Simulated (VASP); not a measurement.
# KSO3F (Pnma) in VASP: further runs

Aim: see how the results for KSO3F move with the level of theory and the settings. Levels: PBE, r2SCAN. Tasks: electric field gradients.

All numbers are computed with VASP 6.6.1; they aren't measurements. Logs are shortened: lines on timing, memory, paths and dates and some standing lists are left out, and cuts for length are marked.

## 1. The cell of the first run

Symmetry: Pnma, No. 62, orthorhombic system. Conventional cell: a = 8.823 Å, b = 6.041 Å, c = 7.556 Å, α = 90.00°, β = 90.00°, γ = 90.00°. Within 3.8 Å of K (site symmetry m) lie 9 O at 2.86 to 3.69 Å and 3 F at 3.00 to 3.31 Å and 1 S at 3.63 Å. Within 1.9 Å of S (site symmetry m) lie 3 O at 1.44 to 1.45 Å and 1 F at 1.66 Å. Within 1.9 Å of O (site symmetry 1) lie 1 S at 1.45 Å. O (site symmetry m) has 1 S at 1.44 Å within 1.9 Å. Within 2.2 Å of F (site symmetry m) lie 1 S at 1.66 Å.

## 2. Electric field gradients, PBE

INCAR reads:

```
ALGO = Normal
EDIFF = 1E-8
ENCUT = 520
GGA = PE
ISIF = 2
ISMEAR = -1
LASPH = T
LCHARG = F
LEFG = T
LREAL = Auto
LWAVE = F
NBANDS = 98
NELM = 100
PREC = Accurate
SIGMA = 0.02
```

KPOINTS reads:

```
k-points
0
Gamma
  3 4 3
```

POSCAR reads:

```
KSO3F
1.0
    8.8225220000      0.0000000000      0.0000000000
    0.0000000000      6.0408110000      0.0000000000
    0.0000000000      0.0000000000      7.5560560000
K S O F
4 4 12 4
Direct
    0.6774800000      0.2500000000      0.3416190000
    0.1774800000      0.2500000000      0.1583810000
    0.3225200000      0.7500000000      0.6583810000
    0.8225200000      0.7500000000      0.8416190000
    0.5556980000      0.2500000000      0.8004730000
    0.0556980000      0.2500000000      0.6995270000
    0.4443020000      0.7500000000      0.1995270000
    0.9443020000      0.7500000000      0.3004730000
    0.5838040000      0.0471980000      0.7021680000
    0.0838040000      0.4528020000      0.7978320000
    0.4161960000      0.5471980000      0.2978320000
    0.9161960000      0.9528020000      0.2021680000
    0.4161960000      0.9528020000      0.2978320000
    0.9161960000      0.5471980000      0.2021680000
    0.5838040000      0.4528020000      0.7021680000
    0.0838040000      0.0471980000      0.7978320000
    0.4228620000      0.2500000000      0.9120230000
    0.9228620000      0.2500000000      0.5879770000
    0.5771380000      0.7500000000      0.0879770000
    0.0771380000      0.7500000000      0.4120230000
    0.6968950000      0.2500000000      0.9458030000
    0.1968950000      0.2500000000      0.5541970000
    0.3031050000      0.7500000000      0.0541970000
    0.8031050000      0.7500000000      0.4458030000
```

Potentials or basis: VASP PAW PBE potentials, release 64 (K_sv, S, O, F).

Started as:

```bash
$ cat potpaw_PBE.64/K_sv/POTCAR potpaw_PBE.64/S/POTCAR potpaw_PBE.64/O/POTCAR potpaw_PBE.64/F/POTCAR > POTCAR
$ mpirun -np 1 vasp_std > vasp.out
```

OUTCAR:

```text
EDIFF = 1E-8
   ENCUT = 520
   GGA = PE
   ISIF = 2
   ISMEAR = -1
   LASPH = T
   LREAL = Auto
   NELM = 100
   PREC = Accurate

 ion  position               nearest neighbor table
   1  0.677  0.250  0.342-  18 2.86
   2  0.177  0.250  0.158-  17 2.86
   3  0.323  0.750  0.658-  20 2.86
   4  0.823  0.750  0.842-  19 2.86
   5  0.556  0.250  0.800-  17 1.44  15 1.45   9 1.45  21 1.66
   6  0.056  0.250  0.700-  18 1.44  16 1.45  10 1.45  22 1.66
   7  0.444  0.750  0.200-  19 1.44  13 1.45  11 1.45  23 1.66
   8  0.944  0.750  0.300-  20 1.44  14 1.45  12 1.45  24 1.66
   9  0.584  0.047  0.702-   5 1.45
  10  0.084  0.453  0.798-   6 1.45
  11  0.416  0.547  0.298-   7 1.45
  12  0.916  0.953  0.202-   8 1.45
  13  0.416  0.953  0.298-   7 1.45
  14  0.916  0.547  0.202-   8 1.45
  15  0.584  0.453  0.702-   5 1.45
  16  0.084  0.047  0.798-   6 1.45
  17  0.423  0.250  0.912-   5 1.44   2 2.86
  18  0.923  0.250  0.588-   6 1.44   1 2.86
  19  0.577  0.750  0.088-   7 1.44   4 2.86
  20  0.077  0.750  0.412-   8 1.44   3 2.86
  21  0.697  0.250  0.946-   5 1.66
  22  0.197  0.250  0.554-   6 1.66
  23  0.303  0.750  0.054-   7 1.66
  24  0.803  0.750  0.446-   8 1.66

  LATTYP: Found a simple orthorhombic cell.
 ALAT       =     6.0408110000
 B/A-ratio  =     1.2508346975
 C/A-ratio  =     1.4604863486

  Lattice vectors:

 A1 = (   0.0000000000,   6.0408110000,   0.0000000000)
 A2 = (   0.0000000000,   0.0000000000,   7.5560560000)
 A3 = (   8.8225220000,   0.0000000000,   0.0000000000)

Analysis of symmetry for initial positions (statically):
=====================================================================
 Subroutine PRICEL returns:
 Original cell was already a primitive cell.

 Routine SETGRP: Setting up the symmetry group for a
 simple orthorhombic supercell.

 Subroutine GETGRP returns: Found  8 space group operations
 (whereof  2 operations were pure point group operations)
 out of a pool of  8 trial point group operations.

The static configuration has the point symmetry S_2 .
 The point group associated with its full space group is D_2h.

Analysis of symmetry for dynamics (positions and initial velocities):
=====================================================================
 Subroutine PRICEL returns:
 Original cell was already a primitive cell.

 Routine SETGRP: Setting up the symmetry group for a
 simple orthorhombic supercell.

 Subroutine GETGRP returns: Found  8 space group operations
 (whereof  2 operations were pure point group operations)
 out of a pool of  8 trial point group operations.

The dynamic configuration has the point symmetry S_2 .
 The point group associated with its full space group is D_2h.

 Subroutine INISYM returns: Found  8 space group operations
 (whereof  2 operations are pure point group operations),
 and found     1 'primitive' translations

----------------------------------------------------------------------------------------

                                     Primitive cell

  volume of cell :     402.7014

  direct lattice vectors                    reciprocal lattice vectors
     8.822522000  0.000000000  0.000000000     0.113346274  0.000000000  0.000000000
     0.000000000  6.040811000  0.000000000     0.000000000  0.165540687  0.000000000
     0.000000000  0.000000000  7.556056000     0.000000000  0.000000000  0.132344175

  length of vectors
     8.822522000  6.040811000  7.556056000     0.113346274  0.165540687  0.132344175

  position of ions in fractional coordinates (direct lattice)
     0.677480000  0.250000000  0.341619000
     0.177480000  0.250000000  0.158381000
     0.322520000  0.750000000  0.658381000
     0.822520000  0.750000000  0.841619000
     0.555698000  0.250000000  0.800473000
     0.055698000  0.250000000  0.699527000
[... 16 lines left out ...]
     0.303105000  0.750000000  0.054197000
     0.803105000  0.750000000  0.445803000

[... 88 lines left out ...]
   NSW    =      0    number of steps for IOM
   IBRION =     -1    ionic relax: 0-MD 1-quasi-New 2-CG
   NFREE  =      0    steps in history (QN), initial steepest desc. (CG)
   ISIF   =      2    stress and relaxation
   ISYM   =      2    0-nonsym 1-usesym 2-fastsym
   POTIM  = 0.5000    time-step for ionic-motion
   TEBEG  =    0.0;   TEEND  =   0.0 temperature during run
   PSTRESS=    0.0 pullay stress
   NELECT =     160.0000    total number of electrons
   NUPDOWN=      -1.0000    fix difference up-down
   EMIN   =  10.00;   EMAX   =-10.00  energy-range for DOS
   EFERMI =   0.00;   METHOD = LEGACY
   ISMEAR =    -1;   SIGMA  =   0.02  broadening in eV -4-tet -1-fermi 0-gaus
   EFERMI_NEDOS =   21; number of points for ismear=-14 and -15
   IALGO  =     38    algorithm
   IMIX   =      4    mixing-type and parameters
     AMIX     =   0.40;   BMIX     =  1.00
     AMIX_MAG =   1.60;   BMIX_MAG =  1.00
  volume/ion in A,a.u.               =      16.78       113.23
  Fermi-wavevector in a.u.,A,eV,Ry     =   1.203521  2.274325 19.707542  1.448463
  Thomas-Fermi vector in A             =   2.339272
   LORBIT       =      0    0 simple, 1 ext, 2 COOP (PROOUT), +10 PAW based schemes
   GGA     = PE    functional components
   LHFCALC =     F    Hartree Fock is set to
   AEXX    =    0.0000 exact exchange contribution
   IVDW    =     0    specifies the selected vdW correction
   LEPSILON=     F    determine dielectric tensor
   LRPA    =     F    only Hartree local field effects (RPA)
 non-spin polarized calculation
  energy-cutoff  :      520.00
  volume of cell :      402.70
 maximum number of plane-waves:     10870
 NGX is ok and might be reduce to    70
   NGX = 33   NGY = 23   NGZ = 29

 number of electron     159.9999977 magnetization

 Free energy of the ion-electron system (eV)
  ---------------------------------------------------
  ext. energy  EPLUGINS =         0.00000000
  ---------------------------------------------------
  free energy    TOTEN  =      -131.56253489 eV

  energy without entropy =     -131.56253489  energy(sigma->0) =     -131.56253489

 E-fermi :  -0.7082     XC(G=0):  -8.2384

 val. band max:       -1.1812401243   @ k =   0.0000   0.0000   0.0000
 cond. band min:       3.9335619511   @ k =   0.0000   0.0000   0.0000
 fundamental gap:      5.1148020754
 Fermi energy:        -0.7082198282

 k-point     1 :       0.0000    0.0000    0.0000
  band No.  band energies     occupation
      1     -28.4095      2.00000
      2     -28.4049      2.00000
      3     -28.4048      2.00000
      4     -28.4036      2.00000
      5     -25.4324      2.00000
      6     -25.4126      2.00000
[... 1129 lines left out ...]
     91       7.5995      0.00000
     92       7.5995      0.00000
 [bands above 92 left out]

------------------------ aborting loop because EDIFF is reached ----------------------------------------

  FORCE on cell =-STRESS in cart. coord.  units (eV):
  Direction    XX          YY          ZZ          XY          YZ          ZX
  --------------------------------------------------------------------------------------
  -------------------------------------------------------------------------------------
  Total       -0.6261510      0.7262318     -0.3336219      0.0000000     -0.0000000      0.0000000
  in kB       -2.4911878      2.8893668     -1.3273392      0.0000000     -0.0000000      0.0000000
  external PRESSURE =      -0.3097201 kB  Pullay stress =       0.0000000 kB

 VOLUME and BASIS-vectors are now :
 -----------------------------------------------------------------------------
  energy-cutoff  :      520.00
  volume of cell :      402.70
      direct lattice vectors                 reciprocal lattice vectors
     8.822522000  0.000000000  0.000000000     0.113346274  0.000000000  0.000000000
     0.000000000  6.040811000  0.000000000     0.000000000  0.165540687  0.000000000
     0.000000000  0.000000000  7.556056000     0.000000000  0.000000000  0.132344175

 POSITION                                       TOTAL-FORCE (eV/Angst)
 -----------------------------------------------------------------------------------
      5.97708      1.51020      2.58129         0.030940     -0.000000      0.030438
      1.56582      1.51020      1.19674         0.030940     -0.000000     -0.030438
      2.84544      4.53061      4.97476        -0.030940     -0.000000     -0.030438
      7.25670      4.53061      6.35932        -0.030940     -0.000000      0.030438
      4.90266      1.51020      6.04842        -0.062718     -0.000000      0.189369
      0.49140      1.51020      5.28567        -0.062718     -0.000000     -0.189369
[... 16 lines left out ...]
      2.67415      4.53061      0.40952        -0.029091     -0.000000      0.017551
      7.08541      4.53061      3.36851        -0.029091     -0.000000     -0.017551
 -----------------------------------------------------------------------------------
    total drift:                                0.000000      0.000000     -0.000000

  FREE ENERGIE OF THE ION-ELECTRON SYSTEM (eV)
  ---------------------------------------------------
  free  energy   TOTEN  =      -131.5625348926 eV

  energy  without entropy=     -131.5625348926  energy(sigma->0) =     -131.56253489

 Electric field gradients (V/A^2)
---------------------------------------------------------------------
 ion       V_xx      V_yy      V_zz      V_xy      V_xz      V_yz
---------------------------------------------------------------------
   1      -8.293     6.173     2.120    -0.000    -0.921     0.000
   2      -8.293     6.173     2.120    -0.000     0.921    -0.000
   3      -8.293     6.173     2.120     0.000    -0.921     0.000
   4      -8.293     6.173     2.120    -0.000     0.921     0.000
   5      31.888   -47.012    15.124     0.000    75.658    -0.000
   6      31.888   -47.012    15.124    -0.000   -75.658    -0.000
[... 16 lines left out ...]
  23      76.431  -113.978    37.547     0.000   169.136     0.000
  24      76.431  -113.978    37.547     0.000  -169.136    -0.000
---------------------------------------------------------------------

 Electric field gradients after diagonalization (V/A^2)
 (convention: |V_zz| > |V_xx| > |V_yy|)
----------------------------------------------------------------------
 ion       V_xx      V_yy      V_zz     asymmetry (V_yy - V_xx)/ V_zz
----------------------------------------------------------------------
   1       6.173     2.201    -8.374       0.474
   2       6.173     2.201    -8.374       0.474
   3       6.173     2.201    -8.374       0.474
   4       6.173     2.201    -8.374       0.474
   5     -52.615   -47.012    99.627       0.056
   6     -52.615   -47.012    99.627       0.056
[... 16 lines left out ...]
  23    -113.978  -113.260   227.238       0.003
  24    -113.978  -113.260   227.238       0.003
----------------------------------------------------------------------

           NMR quadrupolar parameters

 Cq : quadrupolar parameter    Cq=e*Q*V_zz/h
 eta: asymmetry parameters     (V_yy - V_xx)/ V_zz
 Q  : nuclear electric quadrupole moment in mb (millibarn)
----------------------------------------------------------------------
 ion       Cq(MHz)       eta       Q (mb)
----------------------------------------------------------------------
   1      -0.020       0.474       1.000
   2      -0.020       0.474       1.000
   3      -0.020       0.474       1.000
   4      -0.020       0.474       1.000
   5       0.241       0.056       1.000
   6       0.241       0.056       1.000
[... 16 lines left out ...]
  23       0.549       0.003       1.000
  24       0.549       0.003       1.000
----------------------------------------------------------------------
```

Run time: 7.6 min. Hardware: 1 thread of AMD EPYC 9R45 (Zen 5), shared host; peak memory 0.59 GiB.

What came out:

```
Free energy            : -131.5625 eV
Pressure               : 0.0 GPa
Largest force          : 0.207 eV/Å
Band gap on the k mesh : 5.11 eV, direct
```

Forces on the atoms (eV/Å):
```
K    0.031  0.000  0.030
K    0.031  0.000 -0.030
K   -0.031  0.000 -0.030
K   -0.031  0.000  0.030
S   -0.063  0.000  0.189
S   -0.063  0.000 -0.189
S    0.063  0.000 -0.189
S    0.063  0.000  0.189
O    0.024 -0.163 -0.125
O    0.024  0.163  0.125
O   -0.024 -0.163  0.125
O   -0.024  0.163 -0.125
O   -0.024  0.163  0.125
O   -0.024 -0.163 -0.125
O    0.024  0.163 -0.125
O    0.024 -0.163  0.125
O   -0.093  0.000  0.059
O   -0.093  0.000 -0.059
O    0.093  0.000 -0.059
O    0.093  0.000  0.059
F    0.029  0.000 -0.018
F    0.029  0.000  0.018
F   -0.029  0.000  0.018
F   -0.029  0.000 -0.018
```

Stress tensor (GPa, compression positive):
```
-0.25  0.00  0.00
 0.00  0.29  0.00
 0.00  0.00 -0.13
```

Electric field gradients, principal values (V/Å²):
```tsv
atom	least	middle	greatest (by size)
1 K	2.201	6.173	-8.374
2 K	2.201	6.173	-8.374
3 K	2.201	6.173	-8.374
4 K	2.201	6.173	-8.374
5 S	-47.012	-52.615	99.627
6 S	-47.012	-52.615	99.627
7 S	-47.012	-52.615	99.627
8 S	-47.012	-52.615	99.627
9 O	-44.339	-83.992	128.330
10 O	-44.339	-83.992	128.330
11 O	-44.339	-83.992	128.330
12 O	-44.339	-83.992	128.330
13 O	-44.339	-83.992	128.330
14 O	-44.339	-83.992	128.330
15 O	-44.339	-83.992	128.330
16 O	-44.339	-83.992	128.330
17 O	-42.630	-83.554	126.185
18 O	-42.630	-83.554	126.185
19 O	-42.630	-83.554	126.185
20 O	-42.630	-83.554	126.185
21 F	-113.260	-113.978	227.238
22 F	-113.260	-113.978	227.238
23 F	-113.260	-113.978	227.238
24 F	-113.260	-113.978	227.238
```

Caveat: without QUAD_EFG the Cq values of the log hold for a quadrupole moment of 1 mb, not for the nuclei. A k mesh can miss the band edges.

## 3. Electric field gradients, r2SCAN

POSCAR is that of step 2.

INCAR.step1 reads:

```
SYSTEM = KSO3F
PREC = Accurate
ENCUT = 520
ISMEAR = -1
SIGMA = 0.02
LREAL = Auto
LASPH = .TRUE.
NELM = 100
NBANDS = 98
GGA = PE
ALGO = Normal
EDIFF = 1E-4
LWAVE = .TRUE.
LCHARG = .FALSE.
```

INCAR.step2 reads:

```
SYSTEM = KSO3F
PREC = Accurate
ENCUT = 520
EDIFF = 1E-8
ISMEAR = -1
SIGMA = 0.02
LREAL = Auto
LASPH = .TRUE.
NELM = 100
ALGO = Normal
ISIF = 2
LWAVE = .FALSE.
LCHARG = .FALSE.
METAGGA = R2SCAN
LMIXTAU = .TRUE.
LEFG = .TRUE.
NBANDS = 98
ISTART = 1
```

KPOINTS reads:

```
Automatic mesh
0
G
  3 4 3
  0 0 0
```

Potentials or basis: VASP PAW PBE potentials, release 64 (K_sv, S, O, F).

Started as:

```bash
$ cat potpaw_PBE.64/K_sv/POTCAR potpaw_PBE.64/S/POTCAR potpaw_PBE.64/O/POTCAR potpaw_PBE.64/F/POTCAR > POTCAR
$ cp INCAR.step1 INCAR
$ mpirun -np 1 vasp_std > vasp.out
$ cp INCAR.step2 INCAR
$ mpirun -np 1 vasp_std > vasp.out
```

OUTCAR:

```text
SYSTEM = KSO3F
   PREC = Accurate
   ENCUT = 520
   EDIFF = 1E-8
   ISMEAR = -1
   LREAL = Auto
   LASPH = .TRUE.
   NELM = 100
   ISIF = 2
   METAGGA = R2SCAN
   ISTART = 1

 ion  position               nearest neighbor table
   1  0.677  0.250  0.342-  18 2.86
   2  0.177  0.250  0.158-  17 2.86
   3  0.323  0.750  0.658-  20 2.86
   4  0.823  0.750  0.842-  19 2.86
   5  0.556  0.250  0.800-  17 1.44  15 1.45   9 1.45  21 1.66
   6  0.056  0.250  0.700-  18 1.44  16 1.45  10 1.45  22 1.66
   7  0.444  0.750  0.200-  19 1.44  13 1.45  11 1.45  23 1.66
   8  0.944  0.750  0.300-  20 1.44  14 1.45  12 1.45  24 1.66
   9  0.584  0.047  0.702-   5 1.45
  10  0.084  0.453  0.798-   6 1.45
  11  0.416  0.547  0.298-   7 1.45
[... 1461 lines left out ...]
  24      78.909  -116.796    37.887     0.000  -173.360     0.000
---------------------------------------------------------------------

 Electric field gradients after diagonalization (V/A^2)
 (convention: |V_zz| > |V_xx| > |V_yy|)
----------------------------------------------------------------------
 ion       V_xx      V_yy      V_zz     asymmetry (V_yy - V_xx)/ V_zz
----------------------------------------------------------------------
   1       6.669     2.316    -8.984       0.484
   2       6.669     2.316    -8.984       0.484
   3       6.669     2.316    -8.984       0.484
   4       6.669     2.316    -8.984       0.484
   5     -58.724   -52.471   111.195       0.056
   6     -58.724   -52.471   111.195       0.056
[... 16 lines left out ...]
  23    -116.796  -116.171   232.967       0.003
  24    -116.796  -116.171   232.967       0.003
----------------------------------------------------------------------

           NMR quadrupolar parameters

 Cq : quadrupolar parameter    Cq=e*Q*V_zz/h
 eta: asymmetry parameters     (V_yy - V_xx)/ V_zz
 Q  : nuclear electric quadrupole moment in mb (millibarn)
----------------------------------------------------------------------
 ion       Cq(MHz)       eta       Q (mb)
----------------------------------------------------------------------
   1      -0.022       0.484       1.000
   2      -0.022       0.484       1.000
   3      -0.022       0.484       1.000
   4      -0.022       0.484       1.000
   5       0.269       0.056       1.000
   6       0.269       0.056       1.000
[... 16 lines left out ...]
  23       0.563       0.003       1.000
  24       0.563       0.003       1.000
----------------------------------------------------------------------
```

It took 66 min on 1 thread of AMD EPYC 7R43 (Zen 3), shared host; peak memory 0.64 GiB.

Results:

```
Free energy            : -187.4164 eV
Pressure               : -3.8 GPa
Largest force          : 0.666 eV/Å
Band gap on the k mesh : 5.81 eV, direct
```

Forces on the atoms (eV/Å):
```
K    0.045  0.000  0.043
K    0.045  0.000 -0.043
K   -0.045  0.000 -0.043
K   -0.045  0.000  0.043
S   -0.056  0.000  0.124
S   -0.056  0.000 -0.124
S    0.056  0.000 -0.124
S    0.056  0.000  0.124
O   -0.101  0.525  0.311
O   -0.101 -0.525 -0.311
O    0.101  0.525 -0.311
O    0.101 -0.525  0.311
O    0.101 -0.525 -0.311
O    0.101  0.525  0.311
O   -0.101 -0.525  0.311
O   -0.101  0.525 -0.311
O    0.546  0.000 -0.382
O    0.546  0.000  0.382
O   -0.546  0.000  0.382
O   -0.546  0.000 -0.382
F   -0.368  0.000 -0.369
F   -0.368  0.000  0.369
F    0.368  0.000  0.369
F    0.368  0.000 -0.369
```

Electric field gradients, principal values (V/Å²):
| atom | least | middle | greatest (by size) |
| --- | --- | --- | --- |
| 1 K | 2.316 | 6.669 | -8.984 |
| 2 K | 2.316 | 6.669 | -8.984 |
| 3 K | 2.316 | 6.669 | -8.984 |
| 4 K | 2.316 | 6.669 | -8.984 |
| 5 S | -52.471 | -58.724 | 111.195 |
| 6 S | -52.471 | -58.724 | 111.195 |
| 7 S | -52.471 | -58.724 | 111.195 |
| 8 S | -52.471 | -58.724 | 111.195 |
| 9 O | -45.998 | -87.156 | 133.153 |
| 10 O | -45.998 | -87.156 | 133.153 |
| 11 O | -45.998 | -87.156 | 133.153 |
| 12 O | -45.998 | -87.156 | 133.153 |
| 13 O | -45.998 | -87.156 | 133.153 |
| 14 O | -45.998 | -87.156 | 133.153 |
| 15 O | -45.998 | -87.156 | 133.153 |
| 16 O | -45.998 | -87.156 | 133.153 |
| 17 O | -44.147 | -86.236 | 130.383 |
| 18 O | -44.147 | -86.236 | 130.383 |
| 19 O | -44.147 | -86.236 | 130.383 |
| 20 O | -44.147 | -86.236 | 130.383 |
| 21 F | -116.171 | -116.796 | 232.967 |
| 22 F | -116.171 | -116.796 | 232.967 |
| 23 F | -116.171 | -116.796 | 232.967 |
| 24 F | -116.171 | -116.796 | 232.967 |

Caveat: without QUAD_EFG the Cq values of the log hold for a quadrupole moment of 1 mb, not for the nuclei; the PAW data sets were made with another functional, which shifts forces and pressure a little.
